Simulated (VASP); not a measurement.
# GaN (zincblende type) (F-43m) in VASP: a series of runs

The runs below take GaN (zincblende type) through single point, with LDA.

All numbers are computed with VASP 6.6.1; they aren't measurements. Logs are shortened: lines on timing, memory, paths and dates and some standing lists are left out, and cuts for length are marked.

### 1 The cell of the first run

Symmetry: F-43m, No. 216, cubic system. The conventional cell has a = 4.136 Å, b = 4.136 Å, c = 4.136 Å, α = 90.00°, β = 90.00°, γ = 90.00°. Ga (site symmetry -43m) has 4 N at 1.79 Å within 2.4 Å. Within 2.4 Å of N (site symmetry -43m) lie 4 Ga at 1.79 Å.

### 2 Single point, LDA (8.84 Å³/atom)

Input file INCAR:

```
SYSTEM = GaN
ALGO     = Normal         ! electronic algorithm
EDIFF    = 1E-6           ! SCF threshold, eV
ENCUT    = 600            ! plane-wave cutoff, eV
GGA      = CA             ! functional
GGA_COMPAT= .FALSE.      
ISIF     = 2              ! what is computed and relaxed
ISMEAR   = -1             ! smearing method
LASPH    = .TRUE.         ! aspherical terms in the spheres
LCHARG   = .FALSE.        ! write CHGCAR
LREAL    = .FALSE.        ! projectors in reciprocal space
LWAVE    = .FALSE.        ! write WAVECAR
NBANDS   = 16             ! bands
NELM     = 120            ! most SCF steps
PREC     = Accurate       ! precision mode
SIGMA    = 0.05           ! smearing width, eV
```

Input file KPOINTS:

```
k-points
0
G
  17 17 17
  0 0 0
```

Input file POSCAR:

```
GaN
1.0
    0.0000000000      2.0678965050      2.0678965050
    2.0678965050      0.0000000000      2.0678965050
    2.0678965050      2.0678965050      0.0000000000
Ga N
1 1
Direct
    0.0000000000      0.0000000000      0.0000000000
    0.2500000000      0.2500000000      0.2500000000
```

Potentials or basis: VASP PAW LDA potentials, release 64 (Ga_d, N).

Run with:

```bash
$ cat potpaw_LDA.64/Ga_d/POTCAR potpaw_LDA.64/N/POTCAR > POTCAR
$ mpirun -np 1 vasp_std > vasp.out
```

OUTCAR:

```text
SYSTEM = GaN
   EDIFF = 1E-6
   ENCUT = 600
   GGA = CA
   ISIF = 2
   ISMEAR = -1
   LASPH = .TRUE.
   LREAL = .FALSE.
   NELM = 120
   PREC = Accurate

 ion  position               nearest neighbor table
   1  0.000  0.000  0.000-   2 1.79   2 1.79   2 1.79   2 1.79
   2  0.250  0.250  0.250-   1 1.79   1 1.79   1 1.79   1 1.79

  LATTYP: Found a face centered cubic cell.
 ALAT       =     4.1357930100

  Lattice vectors:

 A1 = (   0.0000000000,   2.0678965050,   2.0678965050)
 A2 = (   2.0678965050,   0.0000000000,   2.0678965050)
 A3 = (   2.0678965050,   2.0678965050,   0.0000000000)

Analysis of symmetry for initial positions (statically):
=====================================================================
 Subroutine PRICEL returns:
 Original cell was already a primitive cell.

 Routine SETGRP: Setting up the symmetry group for a
 face centered cubic supercell.

 Subroutine GETGRP returns: Found 24 space group operations
 (whereof 24 operations were pure point group operations)
 out of a pool of 48 trial point group operations.

The static configuration has the point symmetry T_d .

Analysis of symmetry for dynamics (positions and initial velocities):
=====================================================================
 Subroutine PRICEL returns:
 Original cell was already a primitive cell.

 Routine SETGRP: Setting up the symmetry group for a
 face centered cubic supercell.

 Subroutine GETGRP returns: Found 24 space group operations
 (whereof 24 operations were pure point group operations)
 out of a pool of 48 trial point group operations.

The dynamic configuration has the point symmetry T_d .

 Subroutine INISYM returns: Found 24 space group operations
 (whereof 24 operations are pure point group operations),
 and found     1 'primitive' translations

----------------------------------------------------------------------------------------

                                     Primitive cell

  volume of cell :      17.6855

  direct lattice vectors                    reciprocal lattice vectors
     0.000000000  2.067896505  2.067896505    -0.241791598  0.241791598  0.241791598
     2.067896505  0.000000000  2.067896505     0.241791598 -0.241791598  0.241791598
     2.067896505  2.067896505  0.000000000     0.241791598  0.241791598 -0.241791598

  length of vectors
     2.924447283  2.924447283  2.924447283     0.418795332  0.418795332  0.418795332

  position of ions in fractional coordinates (direct lattice)
     0.000000000  0.000000000  0.000000000
     0.250000000  0.250000000  0.250000000

  ion indices of the primitive-cell ions
   primitive index   ion index
                 1           1
                 2           2

----------------------------------------------------------------------------------------

 KPOINTS: k-points

Automatic generation of k-mesh.
 Grid dimensions read from file:
 generate k-points for:   17   17   17

 Generating k-lattice:

  Cartesian coordinates                     Fractional coordinates (reciprocal lattice)
    -0.014223035  0.014223035  0.014223035     0.058823529  0.000000000  0.000000000
     0.014223035 -0.014223035  0.014223035     0.000000000  0.058823529  0.000000000
     0.014223035  0.014223035 -0.014223035     0.000000000  0.000000000  0.058823529

  Length of vectors
     0.024635020  0.024635020  0.024635020

  Shift w.r.t. Gamma in fractional coordinates (k-lattice)
     0.000000000  0.000000000  0.000000000

 Subroutine IBZKPT returns following result:
 ===========================================

 Found    165 irreducible k-points:

 Following reciprocal coordinates:
            Coordinates               Weight
  0.000000  0.000000  0.000000      1.000000
  0.058824  0.000000  0.000000      8.000000
  0.117647  0.000000  0.000000      8.000000
  0.176471  0.000000  0.000000      8.000000
  0.235294  0.000000  0.000000      8.000000
  0.294118  0.000000  0.000000      8.000000
[... 16 lines left out ...]
 -0.176471  0.058824  0.000000     24.000000
 -0.117647  0.058824  0.000000     24.000000
 [... further k-points ...]
   k-points           NKPTS =    165   k-points in BZ     NKDIM =    165   number of bands    NBANDS=     16
   number of dos      NEDOS =    301   number of ions     NIONS =      2
   total plane-waves  NPLWV =  13824
   dimension x,y,z NGX =    24 NGY =   24 NGZ =   24
   dimension x,y,z NGXF=    48 NGYF=   48 NGZF=   48
   ions per type =               1   1
   NGX,Y,Z   is equivalent  to a cutoff of  13.64, 13.64, 13.64 a.u.
   NGXF,Y,Z  is equivalent  to a cutoff of  27.29, 27.29, 27.29 a.u.
 SYSTEM =  GaN
   PREC   = accura    normal or accurate (medium, high low for compatibility)
   ISTART =      0    job   : 0-new  1-cont  2-samecut
   ICHARG =      2    charge: 1-file 2-atom 10-const
   ISPIN  =      1    spin polarized calculation?
   LNONCOLLINEAR =      F non collinear calculations
   LSORBIT =      F    spin-orbit coupling
   LASPH  =      T    aspherical Exc in radial PAW
   ENCUT  =  600.0 eV  44.10 Ry    6.64 a.u.   5.84  5.84  5.84*2*pi/ulx,y,z
   NELM   =    120;   NELMIN=  2; NELMDL= -5     # of ELM steps
   EDIFF  = 0.1E-05   stopping-criterion for ELM
   LREAL  =      F    real-space projection
   EDIFFG = 0.1E-04   stopping-criterion for IOM
   NSW    =      0    number of steps for IOM
   IBRION =     -1    ionic relax: 0-MD 1-quasi-New 2-CG
   NFREE  =      0    steps in history (QN), initial steepest desc. (CG)
   ISIF   =      2    stress and relaxation
   ISYM   =      2    0-nonsym 1-usesym 2-fastsym
   POTIM  = 0.5000    time-step for ionic-motion
   TEBEG  =    0.0;   TEEND  =   0.0 temperature during run
   PSTRESS=    0.0 pullay stress
   NELECT =      18.0000    total number of electrons
   NUPDOWN=      -1.0000    fix difference up-down
   EMIN   =  10.00;   EMAX   =-10.00  energy-range for DOS
   EFERMI =   0.00;   METHOD = LEGACY
   ISMEAR =    -1;   SIGMA  =   0.05  broadening in eV -4-tet -1-fermi 0-gaus
   EFERMI_NEDOS =   21; number of points for ismear=-14 and -15
   IALGO  =     38    algorithm
   IMIX   =      4    mixing-type and parameters
     AMIX     =   0.40;   BMIX     =  1.00
     AMIX_MAG =   1.60;   BMIX_MAG =  1.00
  volume/ion in A,a.u.               =       8.84        59.67
  Fermi-wavevector in a.u.,A,eV,Ry     =   1.646747  3.111901 36.895946  2.711776
  Thomas-Fermi vector in A             =   2.736323
   LORBIT       =      0    0 simple, 1 ext, 2 COOP (PROOUT), +10 PAW based schemes
   GGA     = CA    functional components
   LHFCALC =     F    Hartree Fock is set to
   AEXX    =    0.0000 exact exchange contribution
   IVDW    =     0    specifies the selected vdW correction
   LEPSILON=     F    determine dielectric tensor
   LRPA    =     F    only Hartree local field effects (RPA)
 non-spin polarized calculation
  energy-cutoff  :      600.00
  volume of cell :       17.69
 maximum number of plane-waves:       609
   NGX = 11   NGY = 11   NGZ = 11

 number of electron      17.9999992 magnetization

 Free energy of the ion-electron system (eV)
  ---------------------------------------------------
  ext. energy  EPLUGINS =         0.00000000
  ---------------------------------------------------
  free energy    TOTEN  =       -13.06647317 eV

  energy without entropy =      -13.06647317  energy(sigma->0) =      -13.06647317

 E-fermi :   9.3963     XC(G=0): -13.5629

 val. band max:        8.3343707331   @ k =   0.0000   0.0000   0.0000
 cond. band min:      11.6657731218   @ k =   0.4706   0.4706   0.0000
 fundamental gap:      3.3314023887
 Fermi energy:         9.3962822130

 k-point     1 :       0.0000    0.0000    0.0000
  band No.  band energies     occupation
      1     -10.0818      2.00000
      2      -5.8127      2.00000
      3      -5.8127      2.00000
      4      -5.8127      2.00000
      5      -5.1303      2.00000
      6      -5.1303      2.00000
[... 8 lines left out ...]
     15      29.0014      0.00000
     16      29.0014      0.00000

 k-point     2 :       0.0588    0.0000    0.0000
  band No.  band energies     occupation
      1     -10.0220      2.00000
      2      -5.8064      2.00000
      3      -5.8028      2.00000
      4      -5.8028      2.00000
      5      -5.1317      2.00000
      6      -5.1317      2.00000
[... 8 lines left out ...]
     15      28.2538      0.00000
     16      28.2538      0.00000

 k-point     3 :       0.1176    0.0000    0.0000
  band No.  band energies     occupation
      1      -9.8484      2.00000
      2      -5.7810      2.00000
      3      -5.7755      2.00000
      4      -5.7755      2.00000
      5      -5.1348      2.00000
      6      -5.1348      2.00000
[... 8 lines left out ...]
     15      27.3198      0.00000
     16      27.4465      0.00000

 k-point     4 :       0.1765    0.0000    0.0000
  band No.  band energies     occupation
      1      -9.5803      2.00000
      2      -5.7375      2.00000
      3      -5.7375      2.00000
      4      -5.7156      2.00000
      5      -5.1355      2.00000
      6      -5.1355      2.00000
[... 8 lines left out ...]
     15      26.7877      0.00000
     16      26.7959      0.00000
[... 324 lines left out ...]
 k-point    22 :      -0.2353    0.0588    0.0000
  band No.  band energies     occupation
      1      -9.1004      2.00000
      2      -5.6822      2.00000
      3      -5.6792      2.00000
      4      -5.4936      2.00000
      5      -5.1494      2.00000
      6      -5.0862      2.00000
[... 8 lines left out ...]
     15      26.4858      0.00000
     16      28.4026      0.00000

 k-point    23 :      -0.1765    0.0588    0.0000
  band No.  band energies     occupation
      1      -9.4305      2.00000
      2      -5.7218      2.00000
      3      -5.7214      2.00000
      4      -5.6595      2.00000
      5      -5.1557      2.00000
      6      -5.1103      2.00000
[... 8 lines left out ...]
     15      26.4626      0.00000
     16      28.4908      0.00000

 k-point    24 :      -0.1176    0.0588    0.0000
  band No.  band energies     occupation
      1      -9.7190      2.00000
      2      -5.7715      2.00000
      3      -5.7613      2.00000
      4      -5.7354      2.00000
      5      -5.1509      2.00000
      6      -5.1209      2.00000
[... 8 lines left out ...]
     15      26.6418      0.00000
     16      29.0119      0.00000

 [... further k-points ...]

------------------------ aborting loop because EDIFF is reached ----------------------------------------

  FORCE on cell =-STRESS in cart. coord.  units (eV):
  Direction    XX          YY          ZZ          XY          YZ          ZX
  --------------------------------------------------------------------------------------
  -------------------------------------------------------------------------------------
  Total        8.2987759      8.2987759      8.2987759      0.0000000     -0.0000000     -0.0000000
  in kB      751.8102237    751.8102237    751.8102237      0.0000000     -0.0000000     -0.0000000
  external PRESSURE =     751.8102237 kB  Pullay stress =       0.0000000 kB

 VOLUME and BASIS-vectors are now :
 -----------------------------------------------------------------------------
  energy-cutoff  :      600.00
  volume of cell :       17.69
      direct lattice vectors                 reciprocal lattice vectors
     0.000000000  2.067896505  2.067896505    -0.241791598  0.241791598  0.241791598
     2.067896505  0.000000000  2.067896505     0.241791598 -0.241791598  0.241791598
     2.067896505  2.067896505  0.000000000     0.241791598  0.241791598 -0.241791598

 POSITION                                       TOTAL-FORCE (eV/Angst)
 -----------------------------------------------------------------------------------
      0.00000      0.00000      0.00000        -0.000000     -0.000000     -0.000000
      1.03395      1.03395      1.03395         0.000000      0.000000      0.000000
 -----------------------------------------------------------------------------------
    total drift:                                0.000001      0.000001      0.000001

  FREE ENERGIE OF THE ION-ELECTRON SYSTEM (eV)
  ---------------------------------------------------
  free  energy   TOTEN  =       -13.0664731664 eV

  energy  without entropy=      -13.0664731664  energy(sigma->0) =      -13.06647317
```

It took 26 s on 1 thread of Intel Xeon 8481C, shared host; peak memory 0.17 GiB.

Results:

```yaml
Free_energy: -13.0665 eV
Pressure: 75.2 GPa
Band_gap_on_the_k_mesh: 3.33 eV (least direct gap 3.39 eV)
```

Caveat: the cell stands under pressure; an odd mesh through Γ misses points on the zone boundary, where band edges can lie.

### 3 Single point, LDA

This run uses another cell than the first one, of 11.05 Å³/atom.

Input file INCAR:

```
  PREC = Accurate
  ENCUT = 600
  EDIFF = 1E-6
  ISMEAR = -1
  SIGMA = 0.05
  LREAL = False
  LASPH = True
  NELM = 120
  ALGO = Normal
  ISIF = 2
  LWAVE = False
  LCHARG = False
  NBANDS = 16
  GGA_COMPAT = False
```

Input file KPOINTS:

```
regular mesh
0
Gamma
  17 17 17
```

Input file POSCAR:

```
GaN
1.0
    0.0000000000      2.2275739829      2.2275739829
    2.2275739829      0.0000000000      2.2275739829
    2.2275739829      2.2275739829      0.0000000000
Ga N
1 1
Direct
    0.0000000000      0.0000000000      0.0000000000
    0.2500000000      0.2500000000      0.2500000000
```

Potentials or basis: VASP PAW LDA potentials, release 64 (Ga_d, N).

Run with:

```bash
$ cat potpaw_LDA.64/Ga_d/POTCAR potpaw_LDA.64/N/POTCAR > POTCAR
$ mpirun -np 1 vasp_std > vasp.out
```

Run time: 2.5 min. Hardware: 1 thread of Intel Xeon 8481C, shared host; peak memory 0.19 GiB.

It converged, with:

```yaml
Free_energy: -13.9441 eV
Pressure: 1.1 GPa
Band_gap_on_the_k_mesh: 1.97 eV
```

Levels at points of the mesh, in eV from the valence-band top:
```tsv
k point	band 6	band 7	band 8	band 9	band 10	band 11	band 12	band 13
(0.00, 0.00, 0.00)	-13.24	0.00	0.00	0.00	1.97	10.33	10.33	10.33
```

Caveat: an odd mesh through Γ misses points on the zone boundary, where band edges can lie.
